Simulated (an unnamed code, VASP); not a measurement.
ReS in VASP and in the unnamed code

Contents of INCAR:

```
SYSTEM = ReS
ALGO = Normal
EDIFF = 1E-6
ENCUT = 520
ISIF = 2
ISMEAR = 0
ISPIN = 2
LASPH = .True.
LCHARG = .False.
LMAXMIX = 4
LORBIT = 11
LREAL = .False.
LWAVE = .False.
MAGMOM = 0.05 0
NBANDS = 18
NELM = 150
PREC = Accurate
SIGMA = 0.05
```

Contents of KPOINTS:

```
k-points
0
Gamma
  12 12 12
  0 0 0
```

File POSCAR:

```
ReS
1.0
    0.0000000000      2.6183291373      2.6183291373
    2.6183291373      0.0000000000      2.6183291373
    2.6183291373      2.6183291373      0.0000000000
Re S
1 1
Direct
    0.0000000000      0.0000000000      0.0000000000
    0.2500000000      0.2500000000      0.2500000000
```

Input for the unnamed code:

```yaml
crystal:
  lattice:
    - [0.0, 2.6183291373, 2.6183291373]
    - [2.6183291373, 0.0, 2.6183291373]
    - [2.6183291373, 2.6183291373, 0.0]
  atoms:
    - { symbol: Re, position: [0.0, 0.0, 0.0], spin: 0.05 }
    - { symbol: S, position: [0.25, 0.25, 0.25] }
basis:
  ecutwfc: 420
  ecutrho_ratio: 4
kpoints:
  mp_grid: { grid: [12, 12, 12] }
hamiltonian:
  xc: lda
scf:
  occupations: { method: gaussian, width: 0.05 }
  lower_state_search: "off"
output:
  forces: true
  stress: true
  eigenvalues: true
  populations: true
magnetization:
  spin_polarized: true
checkpoint:
  read: start.run
  write: ck
  compress: false
  write_wavefunctions: false
  write_every: 100000
```

Alike in both runs: task single point; functional LDA; k mesh 12 × 12 × 12; occupations gaussian, width 0.05 eV; collinear spin.

|  | VASP | unnamed code |
| --- | --- | --- |
| version | VASP 6.6.1 | unnamed code |
| potentials or method | VASP PAW LDA potentials, release 64 (Re, S) | scalar-relativistic, plane waves, PAW |
| plane-wave cutoff (eV) | 520 | 420 |
| valence electrons in the cell | 13 | 21 |

|  | VASP | unnamed code | unnamed code less VASP |
| --- | --- | --- | --- |
| gap on the k mesh at the Fermi level (eV) | none | none | - |
| pressure (GPa) | -6.7 | -8.5 | -1.78 |
| net moment per atom (μB) | 0.00 | 0.00 | 0.000 |

LDA's correlation is that of Perdew and Zunger in VASP and of Perdew and Wang (1992) in the unnamed code. A gap of «none» marks a metal or a gap that the smearing closes. VASP's potentials hold 13 valence electrons a cell and the unnamed code's 21, so a difference there can come from the potentials and not from the codes. The unnamed code's warnings: seeded moment not kept.

Spin-orbit coupling is off throughout.

Run times:

|  | VASP | unnamed code |
| --- | --- | --- |
| wall time | not given | 3.9 s |
| run on | 1 core | 2 threads |
| processor | AMD EPYC 9R45 (Zen 5) | Arm Neoverse V2 |
| launch command | `mpirun -np 1 vasp_std > vasp.out` | `dft run input.yaml --threads 2 --pin off --max-ram 2662MiB --backend cpu --events-out ev --progress --plain --runs-dir out` |

Each run was timed once on a host shared with other jobs, which can slow it. A time includes anything else that the run computed. The unnamed code was a development build.
